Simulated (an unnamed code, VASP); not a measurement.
## Two plane-wave programs on KBr

Contents of INCAR:

```
SYSTEM = KBr
  PREC = Accurate
  ENCUT = 520
  EDIFF = 1E-7
  ISMEAR = -1
  SIGMA = 0.05
  LREAL = .False.
  LASPH = .True.
  NELM = 150
  ALGO = Normal
  ISIF = 2
  LWAVE = .False.
  LCHARG = .False.
  MAGMOM = 0 0 0 0 0 0
  LORBIT = 11
  LSORBIT = .True.
  GGA_COMPAT = .False.
  LORBMOM = .True.
  GGA = PS
  NBANDS = 28
```

Contents of KPOINTS:

```
Automatic mesh
0
Gamma
  7 7 7
  0 0 0
```

The input POSCAR:

```
KBr
1.0
    0.0000000000      3.3000000000      3.3000000000
    3.3000000000      0.0000000000      3.3000000000
    3.3000000000      3.3000000000      0.0000000000
Br K
1 1
Direct
    0.5000000000      0.5000000000      0.5000000000
    0.0000000000      0.0000000000      0.0000000000
```

Contents of input.yaml:

```yaml
crystal:
  lattice:
    - [0.0, 3.3, 3.3]
    - [3.3, 0.0, 3.3]
    - [3.3, 3.3, 0.0]
  atoms:
    - { symbol: Br, position: [0.5, 0.5, 0.5] }
    - { symbol: K, position: [0.0, 0.0, 0.0] }
hamiltonian:
  xc: pbesol
  pseudopotentials: { kind: paw_fr }
magnetization:
  noncollinear: true
  spin_orbit: true
kpoints:
  mp_grid: { grid: [7, 7, 7] }
  band_path:
    path:
      - [[0.0, 0.0, 0.0], [0.5, 0.0, 0.5], [0.5, 0.25, 0.75], [0.375, 0.375, 0.75], [0.0, 0.0, 0.0], [0.5, 0.5, 0.5], [0.625, 0.25, 0.625], [0.5, 0.25, 0.75], [0.5, 0.5, 0.5], [0.375, 0.375, 0.75]]
      - [[0.625, 0.25, 0.625], [0.5, 0.0, 0.5]]
    npoints: 14
scf:
  occupations: { method: fermi_dirac, width: 0.05 }
  n_extra_bands: 6
output:
  forces: true
  stress: true
  eigenvalues: true
  fatbands: false
```

Alike in both runs: functional PBEsol; k mesh 7 × 7 × 7; occupations fermi-dirac, width 0.05 eV; non-collinear spin, spin-orbit coupling.

|  | VASP | unnamed code |
| --- | --- | --- |
| version | VASP 6.6.1 | unnamed code |
| potentials or method | VASP PAW PBE potentials, release 64 (Br, K_sv) | unnamed-code PAW |
| plane-wave cutoff (eV) | 520 | 420 |
| valence electrons in the cell | 16 | 16 |
| task | single point | band structure |

|  | VASP | unnamed code | unnamed code less VASP |
| --- | --- | --- | --- |
| pressure (GPa) | -0.3 | -0.3 | -0.05 |

VASP's potentials were made for PBE, not for PBEsol. The functional is the same, so the differences come from potentials, cutoffs and numerics.

Run times:

|  | VASP | unnamed code |
| --- | --- | --- |
| wall time | not given | 18 s |
| run on | 1 core | 1 thread |
| processor | AMD EPYC 9R45 (Zen 5) | Intel Xeon at 2.3 GHz |
| launch command | `mpirun -np 1 vasp_ncl > vasp.out` | `dft run input.yaml --threads 1 --pin off --max-ram 3584MiB --backend cpu --events-out ev --progress --plain --runs-dir out` |

Each time is that of a single run on a shared host, so it is rough. A run may also have computed things that aren't shown. The unnamed code was a development build. These times show the scale of the cost.
